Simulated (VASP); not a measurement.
# InP (F-43m) in VASP: a series of runs

The runs below take InP through single point, with PBEsol.

Everything below comes from runs of VASP 6.6.1. Logs are shortened: lines on timing, memory, paths and dates and some standing lists are left out, and cuts for length are marked.

## Step 1: The cell of the first run

Symmetry: F-43m, No. 216, cubic system. The conventional cell has a = 5.776 Å, b = 5.776 Å, c = 5.776 Å, α = 90.00°, β = 90.00°, γ = 90.00°. In (site symmetry -43m) has 4 P at 2.50 Å within 3.3 Å. Within 3.3 Å of P (site symmetry -43m) lie 4 In at 2.50 Å.

## Step 2: Single point, PBEsol, non-collinear spin, zero start, spin-orbit coupling

The input, INCAR:

```
SYSTEM = InP
PREC = Accurate
ENCUT = 520
EDIFF = 1E-6
ISMEAR = -1
SIGMA = 0.01
LREAL = .FALSE.
LASPH = .TRUE.
NELM = 150
ALGO = Normal
ISIF = 2
LWAVE = .FALSE.
LCHARG = .FALSE.
MAGMOM = 0 0 0 0 0 0
LORBIT = 11
LSORBIT = .TRUE.
GGA_COMPAT = .FALSE.
LORBMOM = .TRUE.
GGA = PS
NBANDS = 30
```

The input, KPOINTS:

```
Automatic mesh
0
G
  8 8 8
  0 0 0
```

The input, POSCAR:

```
InP
1.0
    2.8877728106      2.8877728106      0.0000000000
   -2.8877728106      2.8877728106      0.0000000000
    0.0000000000      2.8877728106      2.8877728106
In P
1 1
Direct
    0.0000000000      0.0000000000      0.0000000000
    0.7500000000      0.2500000000      0.5000000000
```

Potentials or basis: VASP PAW PBE potentials, release 64 (In_d, P).

Run with:

```sh
> cat potpaw_PBE.64/In_d/POTCAR potpaw_PBE.64/P/POTCAR > POTCAR
> mpirun -np 1 vasp_ncl > vasp.out
```

OUTCAR:

```text
SYSTEM = InP
   PREC = Accurate
   ENCUT = 520
   EDIFF = 1E-6
   ISMEAR = -1
   LREAL = .FALSE.
   LASPH = .TRUE.
   NELM = 150
   ISIF = 2
   LORBIT = 11
   LSORBIT = .TRUE.
   GGA = PS

 ion  position               nearest neighbor table
   1  0.000  0.000  0.000-   2 2.50   2 2.50   2 2.50   2 2.50
   2  0.750  0.250  0.500-   1 2.50   1 2.50   1 2.50   1 2.50

  LATTYP: Found a face centered cubic cell.
 ALAT       =     5.7755456212

  Lattice vectors:

 A1 = (   0.0000000000,   2.8877728106,   2.8877728106)
 A2 = (   2.8877728106,   0.0000000000,   2.8877728106)
 A3 = (   2.8877728106,   2.8877728106,   0.0000000000)

Analysis of symmetry for initial positions (statically):
=====================================================================
 Subroutine PRICEL returns:
 Original cell was already a primitive cell.

 Routine SETGRP: Setting up the symmetry group for a
 face centered cubic supercell.

 Subroutine GETGRP returns: Found 24 space group operations
 (whereof 24 operations were pure point group operations)
 out of a pool of 48 trial point group operations.

The static configuration has the point symmetry T_d .

Analysis of symmetry for dynamics (positions and initial velocities):
=====================================================================
 Subroutine PRICEL returns:
 Original cell was already a primitive cell.

 Routine SETGRP: Setting up the symmetry group for a
 face centered cubic supercell.

 Subroutine GETGRP returns: Found 24 space group operations
 (whereof 24 operations were pure point group operations)
 out of a pool of 48 trial point group operations.

The dynamic configuration has the point symmetry T_d .

Analysis of structural, dynamic, and magnetic symmetry:
=====================================================================
 Subroutine PRICEL returns:
 Original cell was already a primitive cell.

 Routine SETGRP: Setting up the symmetry group for a
 face centered cubic supercell.

 Subroutine GETGRP returns: Found 24 space group operations
 (whereof 24 operations were pure point group operations)
 out of a pool of 48 trial point group operations.

The overall configuration has the point symmetry T_d .

 Subroutine INISYM returns: Found 24 space group operations
 (whereof 24 operations are pure point group operations),
 and found     1 'primitive' translations

----------------------------------------------------------------------------------------

                                     Primitive cell
[... 965 lines left out ...]
 -----------------------------------------------------------------------------------
    total drift:                               -0.000000      0.000000     -0.000000

  FREE ENERGIE OF THE ION-ELECTRON SYSTEM (eV)
  ---------------------------------------------------
  free  energy   TOTEN  =        -9.1604206564 eV

  energy  without entropy=       -9.1604206564  energy(sigma->0) =       -9.16042066

 orbital moment (x)

 # of ion     p       d       tot
 ----------------------------------------
  1         0.000  -0.000  -0.000
  2        -0.000   0.000  -0.000
 ----------------------------------------
           -0.000  -0.000  -0.000

 orbital moment (y)

 # of ion     p       d       tot
 ----------------------------------------
  1         0.000  -0.000   0.000
  2        -0.000   0.000  -0.000
 ----------------------------------------
           -0.000  -0.000  -0.000

 orbital moment (z)

 # of ion     p       d       tot
 ----------------------------------------
  1         0.000  -0.000  -0.000
  2         0.000   0.000   0.000
 ----------------------------------------
            0.000  -0.000  -0.000

 Spin-Orbit-Coupling matrix elements

 Ion:    1  E_soc:     -0.0736988
 l=   1
     0.0000000    -0.0057012    -0.0057012
    -0.0057012     0.0000000    -0.0057012
    -0.0057012    -0.0057012     0.0000000
 l=   2
     0.0000000    -0.0013508     0.0000000    -0.0013508    -0.0052311
    -0.0013508     0.0000000    -0.0039233    -0.0013508    -0.0013078
     0.0000000    -0.0039233     0.0000000    -0.0039233     0.0000000
    -0.0013508    -0.0013508    -0.0039233     0.0000000    -0.0013078
    -0.0052311    -0.0013078     0.0000000    -0.0013078     0.0000000
 l=   3
     0.0000000     0.0000000     0.0000000     0.0000000     0.0000000     0.0000000     0.0000000
     0.0000000     0.0000000     0.0000000     0.0000000     0.0000000     0.0000000     0.0000000
     0.0000000     0.0000000     0.0000000     0.0000000     0.0000000     0.0000000     0.0000000
     0.0000000     0.0000000     0.0000000     0.0000000     0.0000000     0.0000000     0.0000000
     0.0000000     0.0000000     0.0000000     0.0000000     0.0000000     0.0000000     0.0000000
     0.0000000     0.0000000     0.0000000     0.0000000     0.0000000     0.0000000     0.0000000
     0.0000000     0.0000000     0.0000000     0.0000000     0.0000000     0.0000000     0.0000000

 Ion:    2  E_soc:     -0.0011069
 l=   1
     0.0000000    -0.0001845    -0.0001845
    -0.0001845     0.0000000    -0.0001845
    -0.0001845    -0.0001845     0.0000000
 l=   2
     0.0000000     0.0000000     0.0000000     0.0000000     0.0000000
     0.0000000     0.0000000     0.0000000     0.0000000     0.0000000
     0.0000000     0.0000000     0.0000000     0.0000000     0.0000000
     0.0000000     0.0000000     0.0000000     0.0000000     0.0000000
     0.0000000     0.0000000     0.0000000     0.0000000     0.0000000
 l=   3
     0.0000000     0.0000000     0.0000000     0.0000000     0.0000000     0.0000000     0.0000000
     0.0000000     0.0000000     0.0000000     0.0000000     0.0000000     0.0000000     0.0000000
     0.0000000     0.0000000     0.0000000     0.0000000     0.0000000     0.0000000     0.0000000
     0.0000000     0.0000000     0.0000000     0.0000000     0.0000000     0.0000000     0.0000000
     0.0000000     0.0000000     0.0000000     0.0000000     0.0000000     0.0000000     0.0000000
     0.0000000     0.0000000     0.0000000     0.0000000     0.0000000     0.0000000     0.0000000
     0.0000000     0.0000000     0.0000000     0.0000000     0.0000000     0.0000000     0.0000000

 total charge

# of ion       s       p       d       tot
------------------------------------------
    1        0.833   0.825   9.908  11.567
    2        1.025   1.505   0.000   2.530
--------------------------------------------------
tot          1.858   2.331   9.908  14.097

 magnetization (x)

# of ion       s       p       d       tot
------------------------------------------
    1        0.000  -0.000   0.000  -0.000
    2        0.000   0.000   0.000   0.000
--------------------------------------------------
tot          0.000  -0.000   0.000   0.000

 magnetization (y)

# of ion       s       p       d       tot
------------------------------------------
    1       -0.000  -0.000   0.000  -0.000
    2        0.000   0.000   0.000   0.000
--------------------------------------------------
tot          0.000   0.000   0.000   0.000

 magnetization (z)

# of ion       s       p       d       tot
------------------------------------------
    1       -0.000  -0.000   0.000  -0.000
    2        0.000  -0.000   0.000  -0.000
--------------------------------------------------
tot          0.000  -0.000   0.000  -0.000
```

OSZICAR:

```text
N       E                     dE             d eps       ncg     rms          rms(c)
DAV:   1     0.158642383898E+03    0.15864E+03   -0.79952E+03  2592   0.139E+03
DAV:   2     0.840390956920E+01   -0.15024E+03   -0.14309E+03  2604   0.370E+02
DAV:   3    -0.875886417166E+01   -0.17163E+02   -0.16836E+02  3144   0.129E+02
DAV:   4    -0.954694673381E+01   -0.78808E+00   -0.78600E+00  3158   0.273E+01
DAV:   5    -0.958705809313E+01   -0.40111E-01   -0.40104E-01  3908   0.589E+00    0.599E+00
DAV:   6    -0.919773507664E+01    0.38932E+00   -0.50681E-01  3700   0.153E+01    0.344E+00
DAV:   7    -0.916399164320E+01    0.33743E-01   -0.24072E-01  4088   0.426E+00    0.130E+00
DAV:   8    -0.916046971926E+01    0.35219E-02   -0.19366E-02  3966   0.192E+00    0.830E-01
DAV:   9    -0.916038701561E+01    0.82704E-04   -0.20607E-03  3016   0.294E-01    0.225E-01
DAV:  10    -0.916038232323E+01    0.46924E-05   -0.82422E-04  3700   0.576E-01    0.120E-01
DAV:  11    -0.916041317495E+01   -0.30852E-04   -0.15853E-04  3774   0.180E-01    0.364E-02
DAV:  12    -0.916042081662E+01   -0.76417E-05   -0.29344E-05  3634   0.483E-02    0.252E-02
DAV:  13    -0.916042065636E+01    0.16026E-06   -0.13474E-06  2756   0.971E-03
   1 F= -.91604207E+01 E0= -.91604207E+01  d E =-.788180E-11  mag=    -0.0000    -0.0000     0.0000
```

Run time: 2.2 min. Hardware: 1 thread of Intel Xeon Platinum 8259CL at 2.50GHz (Skylake/Cascade Lake), shared host; peak memory 0.32 GiB.

What came out:

* Free energy: -9.1604 eV
* Pressure: 3.9 GPa
* Net moment: 0.00 μB per cell
* Valence electrons inside the program's atomic spheres: In 11.57; P 2.53

Moments on the atoms (μB; x, y, z):
```
In  0.00 0.00 0.00
P   0.00 0.00 0.00
```

Caveat: the cell stands under pressure; the PAW data sets were made with another functional, which shifts forces and pressure a little.

## Step 3: Single point, PBEsol, non-collinear spin, zero start, spin-orbit coupling

This run uses another cell than the first one, of 24.70 Å³/atom.

The input, INCAR:

```
ALGO = Normal ; EDIFF = 1E-6
ENCUT = 520 ; GGA = PS
GGA_COMPAT = F ; ISIF = 2
ISMEAR = -1 ; LASPH = T
LCHARG = T ; LORBIT = 11
LORBMOM = T ; LREAL = F
LSORBIT = T ; LVHAR = T
LWAVE = F ; MAGMOM = 0 0 0 0 0 0
NBANDS = 30 ; NELM = 150
PREC = Accurate ; SIGMA = 0.01
```

The input, KPOINTS:

```
k-points
0
Gamma
  8 8 8
```

The input, POSCAR:

```
InP
1.0
    2.9121169654      2.9121169654      0.0000000000
   -2.9121169654      2.9121169654      0.0000000000
    0.0000000000      2.9121169654      2.9121169654
In P
1 1
Direct
    0.0000000000      0.0000000000      0.0000000000
    0.7500000000      0.2500000000      0.5000000000
```

Potentials or basis: VASP PAW PBE potentials, release 64 (In_d, P).

Run with:

```sh
> cat potpaw_PBE.64/In_d/POTCAR potpaw_PBE.64/P/POTCAR > POTCAR
> mpirun -np 1 vasp_ncl > vasp.out
```

Wall time 2 min (1 thread of Intel Xeon Platinum 8259CL at 2.50GHz (Skylake/Cascade Lake), shared host); peak memory 0.35 GiB.

Results (log left out):

* Free energy: -9.1829 eV
* Pressure: 1.9 GPa
* Net moment: 0.00 μB per cell
* Valence electrons inside the program's atomic spheres: In 11.53; P 2.52

Moments on the atoms (μB; x, y, z):
```
In  0.00 0.00 0.00
P   0.00 0.00 0.00
```

Caveat: the PAW data sets were made with another functional, which shifts forces and pressure a little.

## Step 4: Single point, PBEsol, non-collinear spin, zero start, spin-orbit coupling

This run uses another cell than the first one, of 26.22 Å³/atom.

The input, INCAR:

```
  PREC = Accurate
  ENCUT = 520
  EDIFF = 1E-7
  ISMEAR = -1
  SIGMA = 0.01
  LREAL = F
  LASPH = T
  NELM = 150
  ALGO = Normal
  ISIF = 2
  LWAVE = F
  LCHARG = F
  MAGMOM = 0 0 0 0 0 0
  LORBIT = 11
  LSORBIT = T
  GGA_COMPAT = F
  LORBMOM = T
  GGA = PS
  NBANDS = 30
```

The input, KPOINTS:

```
Automatic mesh
0
Gamma
  8 8 8
```

The input, POSCAR:

```
InP
1.0
    2.9709164155      2.9709164155      0.0000000000
   -2.9709164155      2.9709164155      0.0000000000
    0.0000000000      2.9709164155      2.9709164155
In P
1 1
Direct
    0.0000000000      0.0000000000      0.0000000000
    0.7500000000      0.2500000000      0.5000000000
```

Run with:

```sh
> cat potpaw_PBE.64/In_d/POTCAR potpaw_PBE.64/P/POTCAR > POTCAR
> mpirun -np 1 vasp_ncl > vasp.out
```

Wall time 2 min (1 thread of Intel Xeon Platinum 8259CL at 2.50GHz (Skylake/Cascade Lake), shared host); peak memory 0.35 GiB.

The run converged. Its results:

```yaml
Free_energy: -9.1803 eV
Pressure: -2.1 GPa
Net_moment: 0.00 μB per cell
Valence_electrons_inside_the_program's_atomic_spheres: In 11.46; P 2.48
```

Moments on the atoms (μB; x, y, z):
```
In  0.00 0.00 0.00
P   0.00 0.00 0.00
```

Caveat: the PAW data sets were made with another functional, which shifts forces and pressure a little.

## Step 5: Summary

| cell | pressure (GPa) | moment (μB) |
| --- | --- | --- |
| a = 4.084 Å, angles 60.0, 60.0, 90.0°, 2 atoms | 3.9 | 0.00 |
| a = 4.118 Å, angles 60.0, 60.0, 90.0°, 2 atoms | 1.9 | 0.00 |
| a = 4.202 Å, angles 60.0, 60.0, 90.0°, 2 atoms | -2.1 | 0.00 |

Alike in all rows: task single point; level PBEsol; potentials or basis VASP PAW PBE potentials, release 64 (In_d, P); spin non-collinear, zero start, SOC; k mesh 8 × 8 × 8; cutoff (eV) 520; smearing fermi-dirac 0.01 eV.

Caveats: the PAW data sets were made with another functional, which shifts forces and pressure a little; the cell stands under pressure (at least some runs).

Absolute energies hang on the potentials; compare differences alone.
